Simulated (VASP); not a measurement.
ZnS (buck sheet), 2 atoms in the cell. The cell holds a slab with vacuum, 2 atoms: a = 3.886 Å, b = 3.886 Å, c = 24.739 Å, α = 90.00°, β = 90.00°, γ = 120.00°. 

```yaml
Program: VASP 6.6.1
Task: single point
Functional: PBE
Potentials_or_basis: VASP PAW PBE potentials, release 64 (Zn, S)
Cutoff: 520 eV
k_mesh: 6 × 6 × 1
Occupations: gaussian, width 0.02 eV
Spin: no spin polarisation
Dipole_correction: yes
Further_INCAR_settings: ALGO = Normal; EDIFF = 1e-06; NBANDS = 16
```

Potentials or basis: VASP PAW PBE potentials, release 64 (Zn, S).

Run with:

```console
$ cat potpaw_PBE.64/Zn/POTCAR potpaw_PBE.64/S/POTCAR > POTCAR
$ mpirun -np 1 vasp_std > vasp.out
```

Hardware: 1 thread of Intel(R) Xeon(R) Platinum 8375C CPU @ 2.90GHz (Ice Lake), with other jobs on the host.

Task: Estimate the wall time of this run.

Result: Run time: 53 s on 1 thread of Intel(R) Xeon(R) Platinum 8375C CPU @ 2.90GHz (Ice Lake), with other jobs on the host, peak memory 0.4 GiB. Counts: scf iterations 22, k points 7.
